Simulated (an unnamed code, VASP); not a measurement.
**Te in VASP and in the unnamed code**

INCAR

```
SYSTEM = Te
PREC = Accurate
ENCUT = 600
EDIFF = 1E-7
ISMEAR = 0
SIGMA = 0.1
LREAL = .FALSE.
LASPH = .TRUE.
NELM = 80
ALGO = Normal
ISIF = 3
LWAVE = .FALSE.
LCHARG = .FALSE.
GGA = PE
IBRION = 2
NSW = 100
EDIFFG = -0.01
```

Contents of KPOINTS:

```
regular mesh
0
G
  12 12 6
  0 0 0
```

File POSCAR:

```
Te
1.0
    4.2100067717      0.0000000000      0.0000000000
   -2.1050033859      3.6459728144      0.0000000000
    0.0000000000      0.0000000000      8.3957592320
Te
4
Direct
    0.0000000000      0.0000000000      0.0000000000
    0.0000000000      0.0000000000      0.5000000000
    0.3333333333      0.6666666667      0.7500000000
    0.6666666667      0.3333333333      0.2500000000
```

Input for the unnamed code:

```yaml
crystal:
  lattice:
    - [4.2100067717, 0.0, 0.0]
    - [-2.1050033859, 3.6459728144, 0.0]
    - [0.0, 0.0, 8.395759232]
  atoms:
    - { symbol: Te, position: [0.0, 0.0, 0.0] }
    - { symbol: Te, position: [0.0, 0.0, 0.5] }
    - { symbol: Te, position: [0.3333333333, 0.6666666667, 0.75] }
    - { symbol: Te, position: [0.6666666667, 0.3333333333, 0.25] }
basis:
  ecutwfc: 420
kpoints:
  mp_grid: { grid: [12, 12, 6] }
hamiltonian:
  xc: pbe
scf:
  occupations: { method: gaussian, width: 0.1 }
output:
  forces: true
  stress: true
  eigenvalues: true
relax:
  adjacent_minimum: "off"
  f_tol: 0.01
  max_steps: 80
  cell: { stress_tol: 0.05 }
```

Alike in both runs: task relaxation of cell and atoms; functional PBE; k mesh 12 × 12 × 6; occupations gaussian, width 0.1 eV; no spin polarisation.

|  | VASP | unnamed code |
| --- | --- | --- |
| version | VASP 6.6.1 | unnamed code |
| potentials or method | VASP PAW PBE potentials, release 64 (Te) | scalar-relativistic, plane waves, PAW |
| plane-wave cutoff (eV) | 600 | 420 |
| valence electrons in the cell | 24 | 64 |

|  | VASP | unnamed code | unnamed code less VASP |
| --- | --- | --- | --- |
| gap on the k mesh at the Fermi level, each at its own relaxed structure (eV) | none | none | - |
| relaxed volume (Å³/atom) | 32.17 | 32.22 | +0.046 |
| relaxed length of the cell vector where the two differ most in proportion (Å) | 8.389 | 8.396 | +0.0064 |

A gap of «none» marks a metal or a gap that the smearing closes. VASP's potentials hold 24 valence electrons a cell and the unnamed code's 64, so a difference there can come from the potentials and not from the codes.

Neither program's run includes spin-orbit coupling.
